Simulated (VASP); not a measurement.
## C: single point with PBE

The system is C, a slab with vacuum.

```xyz
2
Lattice="2.4100 0.0000 0.0000 -1.2050 2.0871 0.0000 0.0000 0.0000 28.0000" Properties=species:S:1:pos:R:3 pbc="T T T"
C     0.0000    1.3914   14.0000
C     1.2050    0.6957   14.0000
```

| Property | Result |
| --- | --- |
| Program | VASP 6.6.1 |
| Task | single point |
| Functional | PBE |
| Potentials or basis | VASP PAW PBE potentials, release 64 (C) |
| Cutoff | 520 eV |
| k mesh | 21 × 21 × 1 |
| Occupations | gaussian, width 0.1 eV |
| Spin | no spin polarisation |
| Dipole correction | yes |
| Further INCAR settings | ALGO = Normal; EDIFF = 1e-06; NBANDS = 11; NELMDL = -8 |

The band gap on the k mesh is zero (filled and empty bands touch).

Levels at points of the mesh, in eV from the Fermi level:
```csv
k point,band 1,band 2,band 3,band 4,band 5,band 6,band 7,band 8
"(0.00, 0.00, 0.00)",-20.08,-8.09,-3.01,-3.01,3.04,3.82,4.05,4.43
```

It took 100 s on 1 thread of Intel Xeon 8481C, on a shared host, peak memory 0.26 GiB.
